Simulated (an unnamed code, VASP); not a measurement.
# One calculation of PbO2, two programs

File INCAR:

```
SYSTEM = PbO2
PREC = Accurate ; ENCUT = 520
EDIFF = 1E-6 ; ISMEAR = 1
SIGMA = 0.05 ; LREAL = .FALSE.
LASPH = .TRUE. ; NELM = 120
ALGO = Normal ; ISIF = 2
LWAVE = .FALSE. ; LCHARG = .FALSE.
LDIPOL = .TRUE. ; IDIPOL = 3
DIPOL = 0.5 0.5 0.309 ; GGA = PS
NBANDS = 20 ; GGA_COMPAT = .FALSE.
NELMDL = -8
```

File KPOINTS:

```
regular mesh
0
G
  6 6 1
  0 0 0
```

File POSCAR:

```
PbO2
1.0
    3.2266568574      0.0000000000      0.0000000000
   -1.6133284287      2.7943668078      0.0000000000
    0.0000000000      0.0000000000     29.1605373616
Pb O
1 2
Direct
    0.3333333333      0.6666666667      0.3086362877
    0.6666666667      0.3333333333      0.3521443905
    0.6666666667      0.3333333333      0.2651281850
```

Input for the unnamed code:

```yaml
crystal:
  lattice:
    - [3.2266568574, 0.0, 0.0]
    - [-1.6133284287, 2.7943668078, 0.0]
    - [0.0, 0.0, 29.1605373616]
  atoms:
    - { symbol: Pb, position: [0.3333333333, 0.6666666667, 0.3086362877] }
    - { symbol: O, position: [0.6666666667, 0.3333333333, 0.3521443905] }
    - { symbol: O, position: [0.6666666667, 0.3333333333, 0.265128185] }
  periodic: [true, true, false]
kpoints:
  mp_grid: { grid: [6, 6, 1] }
hamiltonian:
  xc: pbesol
scf:
  occupations: { method: cold, width: 0.05 }
  n_extra_bands: 4
output:
  forces: true
  stress: true
  eigenvalues: true
```

Alike in both runs: task single point; functional PBEsol; k mesh 6 × 6 × 1; no spin polarisation.

```csv
,VASP,unnamed code
version,VASP 6.6.1,unnamed code
potentials or method,"VASP PAW PBE potentials, release 64 (Pb_d, O)",plane waves
plane-wave cutoff (eV),520,420
occupations,"methfessel-paxton of order 1, width 0.05 eV","cold, width 0.05 eV"
valence electrons in the cell,26,26
```

```tsv
	VASP	unnamed code	unnamed code less VASP
rms of the force components (eV/Å)	0.075	0.072	-0.0034
```

VASP's potentials were made for PBE, not for PBEsol. Atom by atom the forces differ by 0.003 eV/Å (rms over components).

Neither program's run includes spin-orbit coupling.

How long it took:

- unnamed code: 1.3 s of wall time on 4 threads of an Arm Neoverse V2, started by `dft run input.yaml --threads 4 --pin off --max-ram 4608MiB --backend cpu --events-out ev --progress --plain --runs-dir out`.

Each time is that of a single run on a shared host, so it is rough. A run may also have computed things that aren't shown. The unnamed code was a development build.
